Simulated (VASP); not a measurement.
# Al16SbN15 (a cell with a defect) in VASP: single point with PBE

Aim: the single point of Al16SbN15 (a cell with a defect) with PBE.

Program: VASP 6.6.1. These are calculated values, not measurements. Logs are shortened: lines on timing, memory, paths and dates and some standing lists are left out, and cuts for length are marked.

### Step 1. The cell of the first run

The cell holds a defect, 32 atoms: a = 6.260 Å, b = 6.260 Å, c = 10.035 Å, α = 90.00°, β = 90.00°, γ = 120.00°.

### Step 2. Single point, PBE, collinear spin

The input, INCAR:

```
SYSTEM = Al16SbN15
PREC = Accurate ; ENCUT = 520
EDIFF = 1E-6 ; ISMEAR = -1
SIGMA = 0.01 ; LREAL = Auto
LASPH = .True. ; NELM = 200
ALGO = Normal ; ISIF = 2
LWAVE = .False. ; LCHARG = .False.
ISPIN = 2 ; MAGMOM = 0 0 0 0 0 0.01 0 0 0 0.01 0 0 0 0.02 0 0 0 0 0 0 0.15 0 0 0 0.15 0 0 0 0.05 0 0 0.18
LORBIT = 11 ; NUPDOWN = 1.0
GGA = PE ; NBANDS = 90
NELECT = 127.0 ; GGA_COMPAT = .False.
```

The input, KPOINTS:

```
regular mesh
0
Gamma
  1 1 1
  0 0 0
```

The input, POSCAR:

```
Al16SbN15
1.0
    6.2595139128      0.0000000578      0.0000000000
   -3.1297570064      5.4208980350      0.0000000000
    0.0000000000      0.0000000000     10.0348065929
Al N Sb
16 15 1
Direct
    0.3365827437      0.1628864931      0.2498712634
    0.1641553184      0.3347733929      0.5005860256
    0.3278808729      0.1715851951      0.7570512883
    0.1666345821      0.3318719741      1.0096027207
    0.3357124106      0.6693505151      0.2513695207
    0.2050959747      0.8629922727      0.5204525162
    0.3273448814      0.6566147235      0.7574045805
    0.1869887886      0.8419100247      0.9902696251
    0.8300798442      0.1637862676      0.2512797634
    0.6368456526      0.2944294106      0.5202211158
    0.8422740411      0.1713950326      0.7575002886
    0.6568863610      0.3120321804      0.9904180145
    0.8412729723      0.6583447207      0.1669820593
    0.6416323663      0.8570782889      0.5269003465
    0.8325348617      0.6669507672      0.7556053859
    0.6599076476      0.8382708551      0.9937877851
    0.3299406420      0.1697996735      0.4416759013
    0.1685221812      0.3309507122      0.1980390464
    0.3277105705      0.1712522216      0.9401412687
    0.1666065057      0.3319090800      0.6897715310
    0.3290853775      0.6744824038      0.4457960851
    0.1891271726      0.8391247028      0.1744690202
    0.3294076658      0.6567325553      0.9409125892
    0.1721741207      0.8350907889      0.7048712827
    0.8244869897      0.1694147362      0.4455879298
    0.6603610911      0.3106495668      0.1746202596
    0.8412426342      0.1687292837      0.9411103523
    0.6647228625      0.3273739490      0.7048077787
    0.6663713741      0.8333259606      0.1828918209
    0.8333173705      0.6655048605      0.9521006903
    0.6639649740      0.8348443208      0.7080546868
    0.8276374481      0.6723654894      0.4052833304
```

Potentials or basis: VASP PAW PBE potentials, release 64 (Al, N, Sb).

Command:

```bash
> cat potpaw_PBE.64/Al/POTCAR potpaw_PBE.64/N/POTCAR potpaw_PBE.64/Sb/POTCAR > POTCAR
> mpirun -np 1 vasp_gam > vasp.out
```

OUTCAR:

```text
SYSTEM = Al16SbN15
   PREC = Accurate
   ENCUT = 520
   EDIFF = 1E-6
   ISMEAR = -1
   LREAL = Auto
   LASPH = .True.
   NELM = 200
   ISIF = 2
   ISPIN = 2
   LORBIT = 11
   NUPDOWN = 1.0
   GGA = PE
   NELECT = 127.0

 ion  position               nearest neighbor table
   1  0.337  0.163  0.250-  18 1.89  26 1.91  22 1.91  17 1.93   4 3.03   9 3.09   5 3.09  12 3.13
                             2 3.13   8 3.13  10 3.17   6 3.17   5 3.17   9 3.17  13 3.24  13 3.24
   2  0.164  0.335  0.501-  17 1.89  20 1.90  21 1.92  25 1.92   9 3.09   5 3.09   6 3.10  10 3.10
                             7 3.11  11 3.11   3 3.12   1 3.13  14 3.15  14 3.15  10 3.19   6 3.19
   3  0.328  0.172  0.757-  19 1.84  20 1.87  24 1.90  28 1.90   6 2.91  10 2.91  12 2.95   8 2.95
                             7 3.04  11 3.04   4 3.08   2 3.12  15 3.13  15 3.13  11 3.22   7 3.22
   4  0.167  0.332  0.010-  19 1.88  18 1.89  23 1.89  27 1.89   1 3.03   9 3.03   5 3.04   3 3.08
                            11 3.08   7 3.08  16 3.13  16 3.14  12 3.14   8 3.14   8 3.14  12 3.14
   5  0.336  0.669  0.251-  22 1.88  18 1.91  29 1.92  21 1.95   4 3.04   1 3.09   2 3.09   9 3.09
                            16 3.13   8 3.15   9 3.16   1 3.17  13 3.18   6 3.23  14 3.23  13 3.31
   6  0.205  0.863  0.520-  17 1.85  24 1.86  21 1.86  32 2.35  10 2.70  14 2.75   3 2.91   7 2.98
                             2 3.10  15 3.11   1 3.17   2 3.19   5 3.23
   7  0.327  0.657  0.757-  23 1.84  24 1.89  20 1.89  31 1.89  14 2.89   8 2.93  16 2.98   6 2.98
                            11 3.04   3 3.04   4 3.08   2 3.11  15 3.13  15 3.13   3 3.22  11 3.22
   8  0.187  0.842  0.990-  23 1.85  22 1.85  19 1.86  30 1.96  13 2.58   7 2.93  12 2.94   3 2.95
                            16 2.97  15 3.04   1 3.13   4 3.14   4 3.14   5 3.15  16 3.29  12 3.32
   9  0.830  0.164  0.251-  26 1.88  18 1.91  29 1.92  25 1.95   4 3.03   1 3.09   2 3.09   5 3.09
                            16 3.13  12 3.15   5 3.16   1 3.17  13 3.18  10 3.23  14 3.23  13 3.31
  10  0.637  0.294  0.520-  17 1.85  28 1.86  25 1.86  32 2.35   6 2.70  14 2.75   3 2.91  11 2.98
                             2 3.10  15 3.11   1 3.17   2 3.19   9 3.23
  11  0.842  0.171  0.758-  27 1.84  28 1.88  20 1.88  31 1.89  14 2.89  12 2.93  16 2.98  10 2.98
                             7 3.04   3 3.04   4 3.08   2 3.11  15 3.13  15 3.13   3 3.22   7 3.22
  12  0.657  0.312  0.990-  27 1.85  26 1.85  19 1.86  30 1.95  13 2.58  11 2.93   8 2.94   3 2.95
                            16 2.98  15 3.04   1 3.13   4 3.14   4 3.14   9 3.15  16 3.28   8 3.32
  13  0.841  0.658  0.167-  26 1.89  22 1.89  29 1.90  30 2.16  32 2.40   8 2.58  12 2.58  16 2.62
                             9 3.18   5 3.18   1 3.24   1 3.24   9 3.31   5 3.31
  14  0.642  0.857  0.527-  31 1.83  21 1.89  25 1.89  32 2.35   6 2.75  10 2.75   7 2.89  11 2.89
                            15 3.09   2 3.15   2 3.15   5 3.23   9 3.23
  15  0.833  0.667  0.756-  31 1.89  28 1.91  24 1.91  30 1.97  16 3.03   8 3.04  12 3.04  14 3.09
                             6 3.11  10 3.11  11 3.13   3 3.13   7 3.13   3 3.13   7 3.13  11 3.13
  16  0.660  0.838  0.994-  27 1.87  23 1.87  29 1.90  30 1.92  13 2.62   8 2.97  12 2.98   7 2.98
                            11 2.98  15 3.03   5 3.13   9 3.13   4 3.13   4 3.14  12 3.28   8 3.29
  17  0.330  0.170  0.442-  10 1.85   6 1.85   2 1.89   1 1.93
  18  0.169  0.331  0.198-   4 1.89   1 1.89   9 1.91   5 1.91
  19  0.328  0.171  0.940-   3 1.84  12 1.86   8 1.86   4 1.88
  20  0.167  0.332  0.690-   3 1.87  11 1.88   7 1.89   2 1.90
  21  0.329  0.674  0.446-   6 1.86  14 1.89   2 1.92   5 1.95
  22  0.189  0.839  0.174-   8 1.85   5 1.88  13 1.89   1 1.91
  23  0.329  0.657  0.941-   7 1.84   8 1.85  16 1.87   4 1.89
  24  0.172  0.835  0.705-   6 1.86   7 1.89   3 1.90  15 1.91
  25  0.824  0.169  0.446-  10 1.86  14 1.89   2 1.92   9 1.95
  26  0.660  0.311  0.175-  12 1.85   9 1.88  13 1.89   1 1.91
  27  0.841  0.169  0.941-  11 1.84  12 1.85  16 1.87   4 1.89
  28  0.665  0.327  0.705-  10 1.86  11 1.88   3 1.90  15 1.91
  29  0.666  0.833  0.183-  16 1.90  13 1.90   9 1.92   5 1.92
  30  0.833  0.666  0.952-  16 1.92  12 1.95   8 1.96  15 1.97  13 2.16
  31  0.664  0.835  0.708-  14 1.83  15 1.89  11 1.89   7 1.89
  32  0.828  0.672  0.405-   6 2.35  10 2.35  14 2.35  13 2.40   9 3.44   5 3.44   1 3.50   1 3.50
                            15 3.52   5 3.54   9 3.55

  LATTYP: Found a hexagonal cell.
 ALAT       =     6.2595139128
 C/A-ratio  =     1.6031287306

  Lattice vectors:

 A1 = (   6.2595139128,   0.0000000578,   0.0000000000)
 A2 = (  -3.1297570064,   5.4208980350,   0.0000000000)
 A3 = (   0.0000000000,   0.0000000000,  10.0348065929)

Analysis of symmetry for initial positions (statically):
=====================================================================
 Subroutine PRICEL returns:
 Original cell was already a primitive cell.

 Routine SETGRP: Setting up the symmetry group for a
 hexagonal supercell.

 Subroutine GETGRP returns: Found  1 space group operations
 (whereof  1 operations were pure point group operations)
 out of a pool of 24 trial point group operations.

The static configuration has the point symmetry C_1 .

Analysis of symmetry for dynamics (positions and initial velocities):
[... 165 lines left out ...]
   IBRION =     -1    ionic relax: 0-MD 1-quasi-New 2-CG
   NFREE  =      0    steps in history (QN), initial steepest desc. (CG)
   ISIF   =      2    stress and relaxation
   ISYM   =      2    0-nonsym 1-usesym 2-fastsym
   POTIM  = 0.5000    time-step for ionic-motion
   TEBEG  =    0.0;   TEEND  =   0.0 temperature during run
   PSTRESS=    0.0 pullay stress
   NELECT =     127.0000    total number of electrons
   NUPDOWN=       1.0000    fix difference up-down
   EMIN   =  10.00;   EMAX   =-10.00  energy-range for DOS
   EFERMI =   0.00;   METHOD = LEGACY
   ISMEAR =    -1;   SIGMA  =   0.01  broadening in eV -4-tet -1-fermi 0-gaus
   EFERMI_NEDOS =   21; number of points for ismear=-14 and -15
   IALGO  =     38    algorithm
   IMIX   =      4    mixing-type and parameters
     AMIX     =   0.40;   BMIX     =  1.00
     AMIX_MAG =   1.60;   BMIX_MAG =  1.00
  volume/ion in A,a.u.               =      10.64        71.81
  Fermi-wavevector in a.u.,A,eV,Ry     =   1.178426  2.226903 18.894257  1.388689
  Thomas-Fermi vector in A             =   2.314755
   LORBIT       =     11    0 simple, 1 ext, 2 COOP (PROOUT), +10 PAW based schemes
   GGA     = PE    functional components
   LHFCALC =     F    Hartree Fock is set to
   AEXX    =    0.0000 exact exchange contribution
   IVDW    =     0    specifies the selected vdW correction
   LEPSILON=     F    determine dielectric tensor
   LRPA    =     F    only Hartree local field effects (RPA)
 spin polarized calculation
  energy-cutoff  :      520.00
  volume of cell :      340.50
 maximum number of plane-waves:      4582
 NGX is ok and might be reduce to    48

 number of electron     126.9999997 magnetization       0.9999991

 Free energy of the ion-electron system (eV)
  ---------------------------------------------------
  ext. energy  EPLUGINS =         0.00000000
  ---------------------------------------------------
  free energy    TOTEN  =      -221.92745227 eV

  energy without entropy =     -221.92738441  energy(sigma->0) =     -221.92741834

 E-fermi :   9.1650     XC(G=0): -10.9314

 val. band max:        9.0863162233   @ k =   0.0000   0.0000   0.0000
 cond. band min:       9.2436769055   @ k =   0.0000   0.0000   0.0000
 fundamental gap:      0.1573606822
 Fermi energy:         9.1650113818

 spin component 1

 k-point     1 :       0.0000    0.0000    0.0000
  band No.  band energies     occupation
      1      -8.5478      1.00000
      2      -7.7021      1.00000
      3      -7.5001      1.00000
      4      -6.7243      1.00000
      5      -6.7170      1.00000
      6      -6.5437      1.00000
[... 67 lines left out ...]
     74      12.3975      0.00000
     75      12.4562      0.00000
 Fermi energy:         9.1649965638

 spin component 2

 k-point     1 :       0.0000    0.0000    0.0000
  band No.  band energies     occupation
      1      -8.5219      1.00000
      2      -7.6512      1.00000
      3      -7.4459      1.00000
      4      -6.7070      1.00000
      5      -6.6504      1.00000
      6      -6.5421      1.00000
[... 67 lines left out ...]
     74      12.4101      0.00000
     75      12.5074      0.00000
 [bands above 75 left out]

------------------------ aborting loop because EDIFF is reached ----------------------------------------

  FORCE on cell =-STRESS in cart. coord.  units (eV):
  Direction    XX          YY          ZZ          XY          YZ          ZX
  --------------------------------------------------------------------------------------
  -------------------------------------------------------------------------------------
  Total       27.1020543     29.8174843      6.1107104      2.3483586      1.2392578     -2.1698818
  in kB      127.5240031    140.3009869     28.7528851     11.0497931      5.8311122    -10.2100013
  external PRESSURE =      98.8592917 kB  Pullay stress =       0.0000000 kB

 VOLUME and BASIS-vectors are now :
 -----------------------------------------------------------------------------
  energy-cutoff  :      520.00
  volume of cell :      340.50
      direct lattice vectors                 reciprocal lattice vectors
     6.259513913  0.000000058  0.000000000     0.159756813  0.092235641  0.000000000
    -3.129757006  5.420898035  0.000000000    -0.000000002  0.184471279  0.000000000
     0.000000000  0.000000000 10.034806593     0.000000000  0.000000000  0.099653141

 POSITION                                       TOTAL-FORCE (eV/Angst)
 -----------------------------------------------------------------------------------
      1.59705      0.88299      2.50741         0.241248     -0.140183     -0.790406
     -0.02023      1.81477      5.02328        -0.081279      0.049949     -0.193877
      1.51535      0.93015      7.59686         0.255742     -0.137150     -0.262627
      0.00437      1.79904      0.09636        -0.126068      0.057264     -0.785540
      0.00649      3.62848      2.52244         0.372944      0.178162     -0.951007
     -1.41716      4.67819      5.22264        -0.092655      0.291446     -0.197513
[... 24 lines left out ...]
      1.54324      4.52561      7.10519        -0.092694      0.047276      0.395427
      3.07627      3.64482      4.06694         0.343502     -0.197375     -1.470423
 -----------------------------------------------------------------------------------
    total drift:                               -0.008187      0.005571     -0.005788

  FREE ENERGIE OF THE ION-ELECTRON SYSTEM (eV)
  ---------------------------------------------------
  free  energy   TOTEN  =      -221.9274522735 eV

  energy  without entropy=     -221.9273844068  energy(sigma->0) =     -221.92741834

 total charge

# of ion       s       p       d       tot
------------------------------------------
    1        0.335   0.418   0.000   0.753
    2        0.328   0.429   0.000   0.756
    3        0.347   0.460   0.000   0.806
    4        0.340   0.440   0.000   0.780
    5        0.335   0.418   0.000   0.753
    6        0.375   0.498   0.000   0.874
[... 24 lines left out ...]
   31        1.201   2.697   0.000   3.898
   32        1.144   1.763   0.039   2.946
--------------------------------------------------
tot         24.667  49.279   0.039  73.985

 magnetization (x)

# of ion       s       p       d       tot
------------------------------------------
    1        0.000   0.000   0.000   0.000
    2       -0.001  -0.001   0.000  -0.001
    3        0.000   0.000   0.000   0.001
    4        0.000   0.000   0.000   0.000
    5       -0.001  -0.001   0.000  -0.001
    6       -0.000   0.009   0.000   0.009
[... 24 lines left out ...]
   31       -0.000   0.003   0.000   0.003
   32        0.005   0.275   0.007   0.287
--------------------------------------------------
tot          0.019   0.631   0.007   0.657
```

Wall time 5 min (1 thread of Intel Xeon 8481C, shared host); peak memory 0.56 GiB.

What came out:

```yaml
Free_energy: -221.9275 eV
Largest_force: 1.547 eV/Å
Net_moment: 1.00 μB per cell
Site_moments: Al +0.00, -0.00, +0.01, +0.03 (each value once); N -0.00, +0.00, +0.14, +0.04 (each value once); Sb +0.29 μB
Valence_electrons_inside_the_program's_atomic_spheres: Al 0.75, 0.76, 0.81, 0.78, 0.87, 0.80, 0.86, 0.74, 0.79 (each value once); N 3.91, 3.86, 3.92, 3.89, 3.88, 3.85, 3.84, 3.90 (each value once); Sb 2.95
```

Forces in eV/Å, atoms in the order of the input:
```
Al   0.241 -0.140 -0.790
Al  -0.081  0.050 -0.194
Al   0.256 -0.137 -0.263
Al  -0.126  0.057 -0.786
Al   0.373  0.178 -0.951
Al  -0.093  0.291 -0.198
Al   0.026  0.008 -0.235
Al  -0.086  0.062 -0.262
Al   0.030 -0.412 -0.951
Al  -0.301 -0.068 -0.172
Al  -0.010 -0.025 -0.220
Al  -0.084  0.039 -0.262
Al  -0.243  0.142  0.205
Al  -0.683  0.391 -0.193
Al   0.271 -0.169 -0.315
Al  -0.240  0.152 -0.019
N    0.630 -0.354  1.368
N   -0.310  0.173  1.169
N    0.125 -0.072  0.214
N   -0.165  0.116 -0.124
N    0.357 -0.046  0.805
N   -0.180 -0.002  0.196
N    0.217 -0.074  0.184
N   -0.180  0.139  0.548
N    0.204 -0.275  0.808
N   -0.089  0.148  0.196
N    0.202 -0.125  0.168
N   -0.241  0.079  0.529
N   -0.336  0.166 -0.222
N    0.263 -0.140  0.842
N   -0.093  0.047  0.395
Sb   0.344 -0.197 -1.470
```

Caveat: the k points lie up to 1.16 Å⁻¹ apart, too coarse for converged energies, forces and pressures; the cell carries a net charge on a neutralising background, which shifts energy and pressure; the cell is charged against a uniform background, so pressure and absolute levels hang on convention; spin-orbit coupling is left out, which moves the levels of the heavy elements; the total moment is fixed, so each spin has its own Fermi level and the state may be an excited one.
